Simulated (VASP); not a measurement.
A run of VASP 6.6.1 is set up as follows.

INCAR

```
SYSTEM = TiB2
  ALGO = Normal
  EDIFF = 1E-6
  ENCUT = 500
  GGA = PE
  GGA_COMPAT = .False.
  ISIF = 2
  ISMEAR = 0
  LASPH = .True.
  LCHARG = .False.
  LREAL = .False.
  LWAVE = .False.
  NBANDS = 16
  NELM = 120
  PREC = Accurate
  SIGMA = 0.1
```

The input KPOINTS:

```
k-points
0
Gamma
  6 6 6
  0 0 0
```

File POSCAR:

```
TiB2
1.0
    3.0291982016      0.0000000000      0.0000000000
   -1.5145991008      2.6233625957      0.0000000000
    0.0000000000      0.0000000000      3.2284000000
Ti B
1 2
Direct
    0.0000000000      0.0000000000      0.0000000000
    0.3333333333      0.6666666667      0.5000000000
    0.6666666667      0.3333333333      0.5000000000
```

Potentials or basis: VASP PAW PBE potentials, release 64 (Ti_sv, B).

Command:

```bash
$ cat potpaw_PBE.64/Ti_sv/POTCAR potpaw_PBE.64/B/POTCAR > POTCAR
$ mpirun -np 1 vasp_std > vasp.out
```

(1) Predict the pressure.

(2) What does it give for the band gap on the k mesh?

Answers

(1) 0.7 GPa.

(2) zero (bands 9 and 10 overlap by 0.39 eV).

Caveat: the k points lie up to 0.40 Å⁻¹ apart.

Run time: the PBE single point behind this (3 atoms in its input) took 8.8 s (wall time) on one MPI rank of Intel Xeon (Emerald Rapids). The host was shared, so the time is rough.
